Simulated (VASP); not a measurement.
# Sr (P6/mmm) in VASP: notebook, part 2 of 2

VASP 6.6.1. The steps go on from the part before.

### Step 3. Single point, LDA

Input file INCAR:

```
PREC = Accurate
ENCUT = 520
EDIFF = 1E-6
ISMEAR = 0
SIGMA = 0.05
LREAL = F
LASPH = T
NELM = 100
ALGO = Normal
ISIF = 2
LWAVE = F
LCHARG = F
GGA = CA
NBANDS = 11
```

Input file KPOINTS:

```
regular mesh
0
Gamma
  6 6 8
```

Input file POSCAR:

```
Sr
1.0
   10.6440391530      0.0000000000      0.0000000000
   -5.3220195765      9.2180083054      0.0000000000
    0.0000000000      0.0000000000      4.7111467403
Sr
1
Direct
    0.0000000000      0.0000000000      0.0000000000
```

Potentials or basis: VASP PAW LDA potentials, release 64 (Sr_sv).

Run with:

```sh
cat potpaw_LDA.64/Sr_sv/POTCAR > POTCAR
mpirun -np 1 vasp_std > vasp.out
```

OUTCAR:

```text
PREC = Accurate
   ENCUT = 520
   EDIFF = 1E-6
   ISMEAR = 0
   LREAL = F
   LASPH = T
   NELM = 100
   ISIF = 2
   GGA = CA

 ion  position               nearest neighbor table
   1  0.000  0.000  0.000-

  LATTYP: Found a hexagonal cell.
 ALAT       =    10.6440391530
 C/A-ratio  =     0.4426089262

  Lattice vectors:

 A1 = (  10.6440391530,   0.0000000000,   0.0000000000)
 A2 = (  -5.3220195765,   9.2180083054,   0.0000000000)
 A3 = (   0.0000000000,   0.0000000000,   4.7111467403)

Analysis of symmetry for initial positions (statically):
=====================================================================
 Subroutine PRICEL returns:
 Original cell was already a primitive cell.

 Routine SETGRP: Setting up the symmetry group for a
 hexagonal supercell.

 Subroutine GETGRP returns: Found 24 space group operations
 (whereof 24 operations were pure point group operations)
 out of a pool of 24 trial point group operations.

The static configuration has the point symmetry D_6h.

Analysis of symmetry for dynamics (positions and initial velocities):
=====================================================================
 Subroutine PRICEL returns:
 Original cell was already a primitive cell.

 Routine SETGRP: Setting up the symmetry group for a
 hexagonal supercell.

 Subroutine GETGRP returns: Found 24 space group operations
 (whereof 24 operations were pure point group operations)
 out of a pool of 24 trial point group operations.

The dynamic configuration has the point symmetry D_6h.

 Subroutine INISYM returns: Found 24 space group operations
 (whereof 24 operations are pure point group operations),
 and found     1 'primitive' translations

----------------------------------------------------------------------------------------

                                     Primitive cell

  volume of cell :     462.2428

  direct lattice vectors                    reciprocal lattice vectors
    10.644039153  0.000000000  0.000000000     0.093949297  0.054241652  0.000000000
    -5.322019576  9.218008305  0.000000000     0.000000000  0.108483304  0.000000000
     0.000000000  0.000000000  4.711146740     0.000000000  0.000000000  0.212262546

  length of vectors
    10.644039153 10.644039153  4.711146740     0.108483304  0.108483304  0.212262546

  position of ions in fractional coordinates (direct lattice)
     0.000000000  0.000000000  0.000000000

  ion indices of the primitive-cell ions
   primitive index   ion index
                 1           1

----------------------------------------------------------------------------------------

 KPOINTS: regular mesh

Automatic generation of k-mesh.
 Grid dimensions read from file:
 generate k-points for:    6    6    8

 Generating k-lattice:

  Cartesian coordinates                     Fractional coordinates (reciprocal lattice)
     0.015658216  0.009040275  0.000000000     0.166666667  0.000000000  0.000000000
     0.000000000  0.018080551  0.000000000     0.000000000  0.166666667  0.000000000
     0.000000000  0.000000000  0.026532818     0.000000000  0.000000000  0.125000000

  Length of vectors
     0.018080551  0.018080551  0.026532818

  Shift w.r.t. Gamma in fractional coordinates (k-lattice)
     0.000000000  0.000000000  0.000000000

 Subroutine IBZKPT returns following result:
 ===========================================

 Found     35 irreducible k-points:

 Following reciprocal coordinates:
            Coordinates               Weight
  0.000000  0.000000  0.000000      1.000000
  0.166667 -0.000000  0.000000      6.000000
  0.333333 -0.000000  0.000000      6.000000
  0.500000 -0.000000  0.000000      3.000000
  0.166667  0.166667  0.000000      6.000000
  0.333333  0.166667  0.000000     12.000000
[... 16 lines left out ...]
  0.166667 -0.000000  0.375000     12.000000
  0.333333 -0.000000  0.375000     12.000000
 [... further k-points ...]
   k-points           NKPTS =     35   k-points in BZ     NKDIM =     35   number of bands    NBANDS=     11
   number of dos      NEDOS =    301   number of ions     NIONS =      1
   total plane-waves  NPLWV = 230400
   dimension x,y,z NGX =    80 NGY =   80 NGZ =   36
   dimension x,y,z NGXF=   160 NGYF=  160 NGZF=   72
   ions per type =               1
   NGX,Y,Z   is equivalent  to a cutoff of  12.49, 12.49, 12.70 a.u.
   NGXF,Y,Z  is equivalent  to a cutoff of  24.99, 24.99, 25.41 a.u.
 SYSTEM =  unknown system
   PREC   = accura    normal or accurate (medium, high low for compatibility)
   ISTART =      0    job   : 0-new  1-cont  2-samecut
   ICHARG =      2    charge: 1-file 2-atom 10-const
   ISPIN  =      1    spin polarized calculation?
   LNONCOLLINEAR =      F non collinear calculations
   LSORBIT =      F    spin-orbit coupling
   LASPH  =      T    aspherical Exc in radial PAW
   ENCUT  =  520.0 eV  38.22 Ry    6.18 a.u.  19.79 19.79  8.76*2*pi/ulx,y,z
   NELM   =    100;   NELMIN=  2; NELMDL= -5     # of ELM steps
   EDIFF  = 0.1E-05   stopping-criterion for ELM
   LREAL  =      F    real-space projection
   EDIFFG = 0.1E-04   stopping-criterion for IOM
   NSW    =      0    number of steps for IOM
   IBRION =     -1    ionic relax: 0-MD 1-quasi-New 2-CG
   NFREE  =      0    steps in history (QN), initial steepest desc. (CG)
   ISIF   =      2    stress and relaxation
   ISYM   =      2    0-nonsym 1-usesym 2-fastsym
   POTIM  = 0.5000    time-step for ionic-motion
   TEBEG  =    0.0;   TEEND  =   0.0 temperature during run
   PSTRESS=    0.0 pullay stress
   NELECT =      10.0000    total number of electrons
   NUPDOWN=      -1.0000    fix difference up-down
   EMIN   =  10.00;   EMAX   =-10.00  energy-range for DOS
   EFERMI =   0.00;   METHOD = LEGACY
   ISMEAR =     0;   SIGMA  =   0.05  broadening in eV -4-tet -1-fermi 0-gaus
   EFERMI_NEDOS =   21; number of points for ismear=-14 and -15
   IALGO  =     38    algorithm
   IMIX   =      4    mixing-type and parameters
     AMIX     =   0.40;   BMIX     =  1.00
     AMIX_MAG =   1.60;   BMIX_MAG =  1.00
  volume/ion in A,a.u.               =     462.24      3119.37
  Fermi-wavevector in a.u.,A,eV,Ry     =   0.456161  0.862019  2.831138  0.208083
  Thomas-Fermi vector in A             =   1.440167
   LORBIT       =      0    0 simple, 1 ext, 2 COOP (PROOUT), +10 PAW based schemes
   GGA     = CA    functional components
   LHFCALC =     F    Hartree Fock is set to
   AEXX    =    0.0000 exact exchange contribution
   IVDW    =     0    specifies the selected vdW correction
   LEPSILON=     F    determine dielectric tensor
   LRPA    =     F    only Hartree local field effects (RPA)
 non-spin polarized calculation
 Gauss-broadening in eV      SIGMA  =   0.05
  energy-cutoff  :      520.00
  volume of cell :      462.24
 maximum number of plane-waves:     12474
 NGX is ok and might be reduce to    80

 number of electron      10.0000000 magnetization

 Free energy of the ion-electron system (eV)
  ---------------------------------------------------
  ext. energy  EPLUGINS =         0.00000000
  ---------------------------------------------------
  free energy    TOTEN  =        -0.27303665 eV

  energy without entropy =       -0.27303665  energy(sigma->0) =       -0.27303665

 E-fermi :  -1.8085     XC(G=0):  -2.3179

 val. band max:       -2.0329955684   @ k =   0.3333   0.3333   0.5000
 cond. band min:      -1.4730753574   @ k =   0.0000   0.0000   0.5000
 fundamental gap:      0.5599202111
 Fermi energy:        -1.8084983144

 k-point     1 :       0.0000    0.0000    0.0000
  band No.  band energies     occupation
      1     -39.9697      2.00000
      2     -22.0221      2.00000
      3     -22.0221      2.00000
      4     -21.9188      2.00000
      5      -3.7178      2.00000
      6      -1.1976      0.00000
      7      -1.0449      0.00000
      8      -1.0449      0.00000
      9      -0.8435      0.00000
     10      -0.8435      0.00000
     11       0.1407      0.00000
[... 309 lines left out ...]
 k-point    24 :       0.3333   -0.0000    0.3750
  band No.  band energies     occupation
      1     -39.9688      2.00000
      2     -22.0197      2.00000
      3     -22.0197      2.00000
      4     -21.9465      2.00000
      5      -2.5480      2.00000
      6      -1.2005      0.00000
      7      -1.1811      0.00000
      8      -1.0884      0.00000
      9      -0.5313      0.00000
     10      -0.5129      0.00000
     11       0.1386      0.00000

 [... further k-points ...]

------------------------ aborting loop because EDIFF is reached ----------------------------------------

  FORCE on cell =-STRESS in cart. coord.  units (eV):
  Direction    XX          YY          ZZ          XY          YZ          ZX
  --------------------------------------------------------------------------------------
  -------------------------------------------------------------------------------------
  Total       -0.0075188     -0.0075188     -0.5123274      0.0000000      0.0000000      0.0000000
  in kB       -0.0260609     -0.0260609     -1.7757753      0.0000000      0.0000000      0.0000000
  external PRESSURE =      -0.6092990 kB  Pullay stress =       0.0000000 kB

 VOLUME and BASIS-vectors are now :
 -----------------------------------------------------------------------------
  energy-cutoff  :      520.00
  volume of cell :      462.24
      direct lattice vectors                 reciprocal lattice vectors
    10.644039153  0.000000000  0.000000000     0.093949297  0.054241652  0.000000000
    -5.322019576  9.218008305  0.000000000     0.000000000  0.108483304  0.000000000
     0.000000000  0.000000000  4.711146740     0.000000000  0.000000000  0.212262546

 POSITION                                       TOTAL-FORCE (eV/Angst)
 -----------------------------------------------------------------------------------
      0.00000      0.00000      0.00000         0.000000      0.000000      0.000000
 -----------------------------------------------------------------------------------
    total drift:                               -0.000000      0.000000     -0.000000

  FREE ENERGIE OF THE ION-ELECTRON SYSTEM (eV)
  ---------------------------------------------------
  free  energy   TOTEN  =        -0.2730366506 eV

  energy  without entropy=       -0.2730366506  energy(sigma->0) =       -0.27303665
```

OSZICAR:

```text
N       E                     dE             d eps       ncg     rms          rms(c)
DAV:   1     0.356381119062E+02    0.35638E+02   -0.32396E+03  1138   0.554E+02
DAV:   2     0.267399718091E+01   -0.32964E+02   -0.32246E+02   967   0.103E+02
DAV:   3    -0.560663099717E-01   -0.27301E+01   -0.27196E+01  1270   0.226E+01
DAV:   4    -0.285709930941E+00   -0.22964E+00   -0.21897E+00  1171   0.467E+00
DAV:   5    -0.289276072804E+00   -0.35661E-02   -0.35651E-02  1287   0.606E-01    0.409E+00
DAV:   6    -0.279343771360E+00    0.99323E-02   -0.13442E-02  1123   0.432E-01    0.222E+00
DAV:   7    -0.272428630082E+00    0.69151E-02   -0.20096E-02  1123   0.491E-01    0.138E-01
DAV:   8    -0.272391469750E+00    0.37160E-04   -0.61514E-04  1325   0.878E-02    0.281E-02
DAV:   9    -0.272473834754E+00   -0.82365E-04   -0.11087E-04  1160   0.271E-02    0.233E-02
DAV:  10    -0.272776460292E+00   -0.30263E-03   -0.18879E-04  1065   0.315E-02    0.152E-02
DAV:  11    -0.272976714622E+00   -0.20025E-03   -0.61947E-05  1015   0.163E-02    0.191E-02
DAV:  12    -0.273021734412E+00   -0.45020E-04   -0.15374E-05  1124   0.879E-03    0.325E-03
DAV:  13    -0.273036280916E+00   -0.14547E-04   -0.53571E-06  1056   0.612E-03    0.227E-03
DAV:  14    -0.273036650592E+00   -0.36968E-06   -0.17169E-07  1038   0.150E-03
   1 F= -.27303665E+00 E0= -.27303665E+00  d E =-.264291E-11
```

stdout:

```text
POSCAR found type information on POSCAR Sr
 POSCAR found :  1 types and       1 ions
 scaLAPACK will be used
 LDA part: xc-table for (Slater(with rela. corr.)+CA(PZ))
 , standard interpolation
 POSCAR, INCAR and KPOINTS ok, starting setup
 FFT: planning ... GRIDC
 FFT: planning ... GRID_SOFT
 FFT: planning ... GRID
 WAVECAR not read
 entering main loop
```

It took 2.1 min on 1 thread of Intel Xeon Platinum 8559C (Emerald Rapids), shared host; peak memory 0.49 GiB.

Results:

- Free energy: -0.2730 eV
- Pressure: -0.1 GPa
- Band gap on the k mesh: 0.56 eV (least direct gap 0.58 eV)

 A k mesh can miss the band edges.

### Step 4. Single point, LDA

Input file INCAR:

```
  ALGO = Normal
  EDIFF = 1E-6
  ENCUT = 520
  GGA = CA
  ISIF = 2
  ISMEAR = 0
  LASPH = True
  LCHARG = False
  LREAL = False
  LWAVE = False
  NBANDS = 11
  NELM = 80
  PREC = Accurate
  SIGMA = 0.05
```

Input file KPOINTS:

```
k-points
0
Gamma
  6 6 8
```

Input file POSCAR:

```
Sr
1.0
   11.1381641507      0.0000000000      0.0000000000
   -5.5690820754      9.6459331061      0.0000000000
    0.0000000000      0.0000000000      4.3024153091
Sr
1
Direct
    0.0000000000      0.0000000000      0.0000000000
```

Run with:

```sh
cat potpaw_LDA.64/Sr_sv/POTCAR > POTCAR
mpirun -np 1 vasp_std > vasp.out
```

Wall time 2.3 min (1 thread of Intel Xeon Platinum 8559C (Emerald Rapids), shared host); peak memory 0.48 GiB.

Results (log left out):

* Free energy: -0.2844 eV
* Pressure: 0.0 GPa
* Band gap on the k mesh: 0.39 eV

Stress tensor (GPa, compression positive):
```
0.00 0.00 0.00
0.00 0.00 0.00
0.00 0.00 0.13
```

Levels at points of the mesh, in eV from the valence-band top:
```csv
k point,band 2,band 3,band 4,band 5,band 6,band 7,band 8,band 9
"(0.00, 0.00, 0.00)",-20.13,-20.13,-19.98,-2.15,0.47,0.58,0.58,0.88
"(0.50, 0.00, 0.00)",-20.13,-20.13,-19.98,-2.15,0.42,0.52,0.54,0.88
"(0.00, 0.00, 0.50)",-20.12,-20.12,-20.07,-0.01,0.40,0.40,0.40,1.45
"(0.50, 0.00, 0.50)",-20.12,-20.12,-20.07,0.00,0.39,0.40,0.41,1.45
```

 A k mesh can miss the band edges.

### Step 5. Single point, LDA

Input file INCAR:

```
SYSTEM = Sr
PREC = Accurate ; ENCUT = 520
EDIFF = 1E-6 ; ISMEAR = 0
SIGMA = 0.05 ; LREAL = .FALSE.
LASPH = .TRUE. ; NELM = 60
ALGO = Normal ; ISIF = 2
LWAVE = .FALSE. ; LCHARG = .FALSE.
NBANDS = 11
```

Input file KPOINTS:

```
regular mesh
0
G
  6 6 8
  0 0 0
```

Input file POSCAR:

```
Sr
1.0
   10.8103791322      0.0000000000      0.0000000000
   -5.4051895661      9.3620629530      0.0000000000
    0.0000000000      0.0000000000      4.5672807408
Sr
1
Direct
    0.0000000000      0.0000000000      0.0000000000
```

Run with:

```sh
cat potpaw_LDA.64/Sr_sv/POTCAR > POTCAR
mpirun -np 1 vasp_std > vasp.out
```

Run time: 2.2 min. Hardware: 1 thread of Intel Xeon Platinum 8559C (Emerald Rapids), shared host; peak memory 0.49 GiB.

It converged, with:

* Free energy: -0.2855 eV
* Pressure: 0.0 GPa
* Band gap on the k mesh: 0.50 eV (least direct gap 0.51 eV)

Stress tensor (GPa, compression positive):
```
 0.00  0.00  0.00
 0.00  0.00  0.00
 0.00  0.00 -0.10
```

Levels at points of the mesh, in eV from the valence-band top:
```tsv
k point	band 1	band 2	band 3	band 4	band 5	band 6	band 7	band 8	band 9	band 10
(0.00, 0.00, 0.00)	-37.98	-20.04	-20.04	-19.92	-1.84	0.72	0.85	0.85	1.09	1.09
(0.50, 0.00, 0.00)	-37.98	-20.04	-20.04	-19.92	-1.83	0.65	0.78	0.80	1.08	1.14
(0.00, 0.00, 0.50)	-37.98	-20.03	-20.03	-19.97	-0.02	0.50	0.69	0.69	1.53	1.53
(0.50, 0.00, 0.50)	-37.98	-20.03	-20.03	-19.97	0.00	0.51	0.67	0.68	1.53	1.54
```

### Step 6. Summary

| cell | gap on the mesh (eV) | pressure (GPa) |
| --- | --- | --- |
| a = 11.297, b = 11.297, c = 4.182 Å, angles 90.0, 90.0, 120.0°, 1 atom | - | 0.1 |
| a = 10.644, b = 10.644, c = 4.711 Å, angles 90.0, 90.0, 120.0°, 1 atom | 0.56 | -0.1 |
| a = 11.138, b = 11.138, c = 4.302 Å, angles 90.0, 90.0, 120.0°, 1 atom | 0.39 | 0.0 |
| a = 10.810, b = 10.810, c = 4.567 Å, angles 90.0, 90.0, 120.0°, 1 atom | 0.50 | 0.0 |

Alike in all rows: task single point; level LDA; potentials or basis VASP PAW LDA potentials, release 64 (Sr_sv); no spin polarisation; k mesh 6 × 6 × 8; cutoff (eV) 520; smearing gaussian 0.05 eV.

Total energies depend on the potentials used, so only differences within one code and one set of settings carry meaning.
